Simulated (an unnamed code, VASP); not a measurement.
**SnO in VASP and in the unnamed code**

```
Sn O
1.0
     3.60442    0.00000    0.00000
     0.00000    3.60442    0.00000
     0.00000    0.00000    5.08043
Sn O
2 2
Direct
  0.00000 0.50000 0.24253
  0.50000 0.00000 0.75747
  0.00000 0.00000 0.00000
  0.50000 0.50000 0.00000
```

Alike in both runs: task single point; functional PBEsol; k mesh 12 × 12 × 10; occupations gaussian, width 0.15 eV; no spin polarisation.

|  | VASP | unnamed code |
| --- | --- | --- |
| version | VASP 6.6.1 | unnamed code |
| potentials or method | VASP PAW PBE potentials, release 64 (Sn_d, O) | scalar-relativistic, plane waves, PAW |
| plane-wave cutoff (eV) | 520 | 520 |
| valence electrons in the cell | 40 | 40 |

|  | VASP | unnamed code | unnamed code less VASP |
| --- | --- | --- | --- |
| gap on the k mesh at the Fermi level (eV) | none | none | - |
| pressure (GPa) | 6.5 | 6.2 | -0.34 |
| traceless stress, the component that is largest in VASP (GPa) | -8.13 | -8.20 | -0.065 |
| rms of the force components (eV/Å) | 0.015 | 0.056 | +0.0413 |

VASP's potentials were made for PBE, not for PBEsol. Atom by atom the forces differ by 0.041 eV/Å (rms over components). A gap of «none» marks a metal or a gap that the smearing closes.

Time and hardware:

|  | VASP | unnamed code |
| --- | --- | --- |
| wall time | not given | 18 s |
| run on | 1 core | 1 thread |
| processor | Intel Xeon 6975P-C (Granite Rapids) | Intel Xeon Platinum 8259CL (Skylake/Cascade Lake) |
| launch command | `mpirun -np 1 vasp_std > vasp.out` | `dft run input.yaml --threads 1 --pin off --max-ram 2048MiB --backend cpu --events-out ev --progress --plain --runs-dir out` |

Each run was timed once on a host shared with other jobs, which can slow it. A run may also have computed things that aren't shown. The unnamed code was a development build.
